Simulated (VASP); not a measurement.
# Hf2TiTe5 (P6/mmm) in VASP: single point with PBE

Aim: the single point of Hf2TiTe5 with PBE.

Everything below comes from runs of VASP 6.6.1. Logs are shortened: lines on timing, memory, paths and dates and some standing lists are left out, and cuts for length are marked.

## Step 1: The cell of the first run

The structure is hexagonal, space group P6/mmm (No. 191). Conventional cell: a = 5.273 Å, b = 5.273 Å, c = 10.900 Å, α = 90.00°, β = 90.00°, γ = 120.00°. Hf (site symmetry 6mm) has 7 Te at 2.72 to 3.14 Å and 1 Ti at 2.73 Å within 3.6 Å. Within 3.7 Å of Ti (site symmetry 6/mmm) lie 2 Hf at 2.73 Å and 12 Te at 3.63 Å. Within 4.0 Å of Te (site symmetry 3m) lie 4 Te at 3.04 to 3.95 Å and 3 Hf at 3.14 Å and 3 Ti at 3.63 Å. Within 3.6 Å of Te (site symmetry 6/mmm) lie 2 Hf at 2.72 Å.

The cell was generated, and may not be a known phase.

## Step 2: Single point, PBE

File INCAR:

```
SYSTEM = Hf2TiTe5
PREC = Accurate
ENCUT = 500
EDIFF = 1E-6
ISMEAR = 0
SIGMA = 0.2
LREAL = .False.
LASPH = .True.
NELM = 120
ALGO = Normal
ISIF = 2
LWAVE = .False.
LCHARG = .False.
GGA = PE
NBANDS = 41
GGA_COMPAT = .False.
```

File KPOINTS:

```
Automatic mesh
0
Gamma
  4 4 2
  0 0 0
```

File POSCAR:

```
Hf2TiTe5
1.0
    5.2732684934      0.0000000000      0.0000000000
   -2.6366342467      4.5667844762      0.0000000000
    0.0000000000      0.0000000000     10.9002732764
Hf Ti Te
2 1 5
Direct
    0.0000000000      0.0000000000      0.7502975776
    0.0000000000      0.0000000000      0.2497024224
    0.0000000000      0.0000000000      0.5000000000
    0.3333333333      0.6666666667      0.3187563572
    0.3333333333      0.6666666667      0.6812436428
    0.6666666667      0.3333333333      0.6812436428
    0.6666666667      0.3333333333      0.3187563572
    0.0000000000      0.0000000000      0.0000000000
```

Potentials or basis: VASP PAW PBE potentials, release 64 (Hf_pv, Ti_sv, Te).

The run is started by

```bash
> cat potpaw_PBE.64/Hf_pv/POTCAR potpaw_PBE.64/Ti_sv/POTCAR potpaw_PBE.64/Te/POTCAR > POTCAR
> mpirun -np 1 vasp_std > vasp.out
```

OUTCAR:

```text
SYSTEM = Hf2TiTe5
   PREC = Accurate
   ENCUT = 500
   EDIFF = 1E-6
   ISMEAR = 0
   LREAL = .False.
   LASPH = .True.
   NELM = 120
   ISIF = 2
   GGA = PE

 ion  position               nearest neighbor table
   1  0.000  0.000  0.750-   8 2.72   3 2.73   6 3.14   5 3.14   5 3.14   6 3.14   6 3.14   5 3.14

   2  0.000  0.000  0.250-   8 2.72   3 2.73   7 3.14   4 3.14   4 3.14   7 3.14   7 3.14   4 3.14

   3  0.000  0.000  0.500-   1 2.73   2 2.73
   4  0.333  0.667  0.319-   7 3.04   7 3.04   7 3.04   2 3.14   2 3.14   2 3.14
   5  0.333  0.667  0.681-   6 3.04   6 3.04   6 3.04   1 3.14   1 3.14   1 3.14
   6  0.667  0.333  0.681-   5 3.04   5 3.04   5 3.04   1 3.14   1 3.14   1 3.14
   7  0.667  0.333  0.319-   4 3.04   4 3.04   4 3.04   2 3.14   2 3.14   2 3.14
   8  0.000  0.000  0.000-   1 2.72   2 2.72

  LATTYP: Found a hexagonal cell.
 ALAT       =     5.2732684934
 C/A-ratio  =     2.0670810314

  Lattice vectors:

 A1 = (   5.2732684934,   0.0000000000,   0.0000000000)
 A2 = (  -2.6366342467,   4.5667844762,   0.0000000000)
 A3 = (   0.0000000000,   0.0000000000,  10.9002732764)

Analysis of symmetry for initial positions (statically):
=====================================================================
 Subroutine PRICEL returns:
 Original cell was already a primitive cell.

 Routine SETGRP: Setting up the symmetry group for a
 hexagonal supercell.

 Subroutine GETGRP returns: Found 24 space group operations
 (whereof 24 operations were pure point group operations)
 out of a pool of 24 trial point group operations.

The static configuration has the point symmetry D_6h.

Analysis of symmetry for dynamics (positions and initial velocities):
=====================================================================
 Subroutine PRICEL returns:
 Original cell was already a primitive cell.

 Routine SETGRP: Setting up the symmetry group for a
 hexagonal supercell.

 Subroutine GETGRP returns: Found 24 space group operations
 (whereof 24 operations were pure point group operations)
 out of a pool of 24 trial point group operations.

The dynamic configuration has the point symmetry D_6h.

 Subroutine INISYM returns: Found 24 space group operations
 (whereof 24 operations are pure point group operations),
 and found     1 'primitive' translations

----------------------------------------------------------------------------------------

                                     Primitive cell

  volume of cell :     262.4991

  direct lattice vectors                    reciprocal lattice vectors
     5.273268493  0.000000000  0.000000000     0.189635707  0.109486227  0.000000000
    -2.636634247  4.566784476  0.000000000     0.000000000  0.218972453  0.000000000
     0.000000000  0.000000000 10.900273276     0.000000000  0.000000000  0.091740819

  length of vectors
     5.273268493  5.273268493 10.900273276     0.218972453  0.218972453  0.091740819

  position of ions in fractional coordinates (direct lattice)
     0.000000000  0.000000000  0.750297578
     0.000000000  0.000000000  0.249702422
     0.000000000  0.000000000  0.500000000
     0.333333333  0.666666667  0.318756357
     0.333333333  0.666666667  0.681243643
     0.666666667  0.333333333  0.681243643
     0.666666667  0.333333333  0.318756357
     0.000000000  0.000000000  0.000000000

  ion indices of the primitive-cell ions
   primitive index   ion index
                 1           1
                 2           2
                 3           3
                 4           4
                 5           5
                 6           6
                 7           7
                 8           8

----------------------------------------------------------------------------------------

 KPOINTS: Automatic mesh

Automatic generation of k-mesh.
 Grid dimensions read from file:
 generate k-points for:    4    4    2

 Generating k-lattice:

  Cartesian coordinates                     Fractional coordinates (reciprocal lattice)
     0.047408927  0.027371557  0.000000000     0.250000000  0.000000000  0.000000000
     0.000000000  0.054743113  0.000000000     0.000000000  0.250000000  0.000000000
     0.000000000  0.000000000  0.045870410     0.000000000  0.000000000  0.500000000

  Length of vectors
     0.054743113  0.054743113  0.045870410

  Shift w.r.t. Gamma in fractional coordinates (k-lattice)
     0.000000000  0.000000000  0.000000000

 Subroutine IBZKPT returns following result:
 ===========================================

 Found      8 irreducible k-points:

 Following reciprocal coordinates:
            Coordinates               Weight
  0.000000  0.000000  0.000000      1.000000
  0.250000  0.000000  0.000000      6.000000
  0.500000  0.000000  0.000000      3.000000
  0.250000  0.250000  0.000000      6.000000
  0.000000  0.000000  0.500000      1.000000
  0.250000  0.000000  0.500000      6.000000
  0.500000  0.000000  0.500000      3.000000
  0.250000  0.250000  0.500000      6.000000
   k-points           NKPTS =      8   k-points in BZ     NKDIM =      8   number of bands    NBANDS=     41
   number of dos      NEDOS =    301   number of ions     NIONS =      8
   total plane-waves  NPLWV = 128000
   dimension x,y,z NGX =    40 NGY =   40 NGZ =   80
   dimension x,y,z NGXF=    80 NGYF=   80 NGZF=  160
   ions per type =               2   1   5
   NGX,Y,Z   is equivalent  to a cutoff of  12.61, 12.61, 12.20 a.u.
   NGXF,Y,Z  is equivalent  to a cutoff of  25.22, 25.22, 24.40 a.u.
 SYSTEM =  Hf2TiTe5
   PREC   = accura    normal or accurate (medium, high low for compatibility)
   ISTART =      0    job   : 0-new  1-cont  2-samecut
   ICHARG =      2    charge: 1-file 2-atom 10-const
   ISPIN  =      1    spin polarized calculation?
   LNONCOLLINEAR =      F non collinear calculations
   LSORBIT =      F    spin-orbit coupling
   LASPH  =      T    aspherical Exc in radial PAW
   ENCUT  =  500.0 eV  36.75 Ry    6.06 a.u.   9.61  9.61 19.87*2*pi/ulx,y,z
   NELM   =    120;   NELMIN=  2; NELMDL= -5     # of ELM steps
   EDIFF  = 0.1E-05   stopping-criterion for ELM
   LREAL  =      F    real-space projection
   EDIFFG = 0.1E-04   stopping-criterion for IOM
   NSW    =      0    number of steps for IOM
   IBRION =     -1    ionic relax: 0-MD 1-quasi-New 2-CG
   NFREE  =      0    steps in history (QN), initial steepest desc. (CG)
   ISIF   =      2    stress and relaxation
   ISYM   =      2    0-nonsym 1-usesym 2-fastsym
   POTIM  = 0.5000    time-step for ionic-motion
   TEBEG  =    0.0;   TEEND  =   0.0 temperature during run
   PSTRESS=    0.0 pullay stress
   NELECT =      62.0000    total number of electrons
   NUPDOWN=      -1.0000    fix difference up-down
   EMIN   =  10.00;   EMAX   =-10.00  energy-range for DOS
   EFERMI =   0.00;   METHOD = LEGACY
   ISMEAR =     0;   SIGMA  =   0.20  broadening in eV -4-tet -1-fermi 0-gaus
   EFERMI_NEDOS =   21; number of points for ismear=-14 and -15
   IALGO  =     38    algorithm
   IMIX   =      4    mixing-type and parameters
     AMIX     =   0.40;   BMIX     =  1.00
     AMIX_MAG =   1.60;   BMIX_MAG =  1.00
  volume/ion in A,a.u.               =      32.81       221.43
  Fermi-wavevector in a.u.,A,eV,Ry     =   1.011959  1.912325 13.933188  1.024060
  Thomas-Fermi vector in A             =   2.145040
   LORBIT       =      0    0 simple, 1 ext, 2 COOP (PROOUT), +10 PAW based schemes
   GGA     = PE    functional components
   LHFCALC =     F    Hartree Fock is set to
   AEXX    =    0.0000 exact exchange contribution
   IVDW    =     0    specifies the selected vdW correction
   LEPSILON=     F    determine dielectric tensor
   LRPA    =     F    only Hartree local field effects (RPA)
 non-spin polarized calculation
 Gauss-broadening in eV      SIGMA  =   0.20
  energy-cutoff  :      500.00
  volume of cell :      262.50
 maximum number of plane-waves:      6736
 NGX is ok and might be reduce to    40

 number of electron      62.0000007 magnetization

 Free energy of the ion-electron system (eV)
  ---------------------------------------------------
  ext. energy  EPLUGINS =         0.00000000
  ---------------------------------------------------
  free energy    TOTEN  =       -42.66367608 eV

  energy without entropy =      -42.48926986  energy(sigma->0) =      -42.57647297

 E-fermi :   4.9800     XC(G=0):  -8.9220

 val. band max:        4.9667541025   @ k =   0.2500   0.0000   0.0000
 cond. band min:       5.0080040454   @ k =   0.2500   0.2500   0.5000
 fundamental gap:      0.0412499429
 Fermi energy:         4.9800455380

 k-point     1 :       0.0000    0.0000    0.0000
  band No.  band energies     occupation
      1     -52.6440      2.00000
      2     -29.1005      2.00000
      3     -29.1005      2.00000
      4     -28.6381      2.00000
      5     -26.6990      2.00000
      6     -26.6990      2.00000
[... 33 lines left out ...]
     40       7.3781      0.00000
     41       7.5207      0.00000

 k-point     2 :       0.2500    0.0000    0.0000
  band No.  band energies     occupation
      1     -52.6440      2.00000
      2     -29.1007      2.00000
      3     -29.1006      2.00000
      4     -28.6381      2.00000
      5     -26.7009      2.00000
      6     -26.7003      2.00000
[... 33 lines left out ...]
     40       7.0961      0.00000
     41       7.3618      0.00000

 k-point     3 :       0.5000    0.0000    0.0000
  band No.  band energies     occupation
      1     -52.6440      2.00000
      2     -29.1009      2.00000
      3     -29.1006      2.00000
      4     -28.6380      2.00000
      5     -26.7028      2.00000
      6     -26.7022      2.00000
[... 171 lines left out ...]
      2     -29.1009      2.00000
      3     -29.1006      2.00000
      4     -28.6380      2.00000
      5     -26.7030      2.00000
      6     -26.7020      2.00000
[... 33 lines left out ...]
     40       6.7597      0.00000
     41       7.0510      0.00000

 k-point     8 :       0.2500    0.2500    0.5000
  band No.  band energies     occupation
      1     -52.6440      2.00000
      2     -29.1009      2.00000
      3     -29.1007      2.00000
      4     -28.6380      2.00000
      5     -26.7023      2.00000
      6     -26.7012      2.00000
[... 33 lines left out ...]
     40       6.8530      0.00000
     41       7.0354      0.00000

------------------------ aborting loop because EDIFF is reached ----------------------------------------

  FORCE on cell =-STRESS in cart. coord.  units (eV):
  Direction    XX          YY          ZZ          XY          YZ          ZX
  --------------------------------------------------------------------------------------
  -------------------------------------------------------------------------------------
  Total       -0.1979824     -0.1979824      0.0367513      0.0000000     -0.0000000      0.0000000
  in kB       -1.2083962     -1.2083962      0.2243135      0.0000000     -0.0000000      0.0000000
  external PRESSURE =      -0.7308263 kB  Pullay stress =       0.0000000 kB

 VOLUME and BASIS-vectors are now :
 -----------------------------------------------------------------------------
  energy-cutoff  :      500.00
  volume of cell :      262.50
      direct lattice vectors                 reciprocal lattice vectors
     5.273268493  0.000000000  0.000000000     0.189635707  0.109486227  0.000000000
    -2.636634247  4.566784476  0.000000000     0.000000000  0.218972453  0.000000000
     0.000000000  0.000000000 10.900273276     0.000000000  0.000000000  0.091740819

 POSITION                                       TOTAL-FORCE (eV/Angst)
 -----------------------------------------------------------------------------------
      0.00000      0.00000      8.17845        -0.000000     -0.000000     -0.019398
      0.00000      0.00000      2.72182        -0.000000     -0.000000      0.019398
      0.00000      0.00000      5.45014        -0.000000     -0.000000      0.000000
     -0.00000      3.04452      3.47453         0.000000      0.000000     -0.003118
     -0.00000      3.04452      7.42574        -0.000000      0.000000      0.003118
      2.63663      1.52226      7.42574         0.000000     -0.000000      0.003118
      2.63663      1.52226      3.47453         0.000000     -0.000000     -0.003118
      0.00000      0.00000      0.00000        -0.000000     -0.000000      0.000000
 -----------------------------------------------------------------------------------
    total drift:                               -0.000000     -0.000000     -0.000000

  FREE ENERGIE OF THE ION-ELECTRON SYSTEM (eV)
  ---------------------------------------------------
  free  energy   TOTEN  =       -42.6636760800 eV

  energy  without entropy=      -42.4892698610  energy(sigma->0) =      -42.57647297
```

Run time: 3.2 min. Hardware: 1 thread of Intel Xeon (Emerald Rapids), shared host; peak memory 0.4 GiB.

What came out:

```
Free energy            : -42.6637 eV
Pressure               : -0.1 GPa
Largest force          : 0.019 eV/Å
Band gap on the k mesh : zero (bands 31 and 32 overlap by 0.30 eV)
```

Forces in eV/Å, atoms in the order of the input:
```
Hf   0.000  0.000 -0.019
Hf   0.000  0.000  0.019
Ti   0.000  0.000  0.000
Te   0.000  0.000 -0.003
Te   0.000  0.000  0.003
Te   0.000  0.000  0.003
Te   0.000  0.000 -0.003
Te   0.000  0.000  0.000
```

Stress tensor (GPa, compression positive):
```
-0.12  0.00  0.00
 0.00 -0.12  0.00
 0.00  0.00  0.02
```

Levels at points of the mesh, in eV from the Fermi level:
```
           k point  band 27  band 28  band 29  band 30  band 31  band 32  band 33  band 34  band 35  band 36
(0.00, 0.00, 0.00)    -1.50    -1.50    -1.46    -0.98     0.08     0.08     0.31     0.77     0.77     0.91
(0.50, 0.00, 0.00)    -1.35    -1.15    -1.06    -0.45    -0.30    -0.21     0.34     0.50     0.73     0.81
(0.00, 0.00, 0.50)    -1.49    -1.49    -0.97    -0.56     0.09     0.09     0.29     0.77     1.12     1.12
(0.50, 0.00, 0.50)    -1.26    -1.06    -0.64    -0.30    -0.24     0.06     0.39     0.43     0.50     0.75
```

Caveat: spin-orbit coupling is left out, which moves the levels of the heavy elements.

The gap in the log of VASP goes by the Fermi energy; the results here count the filled bands.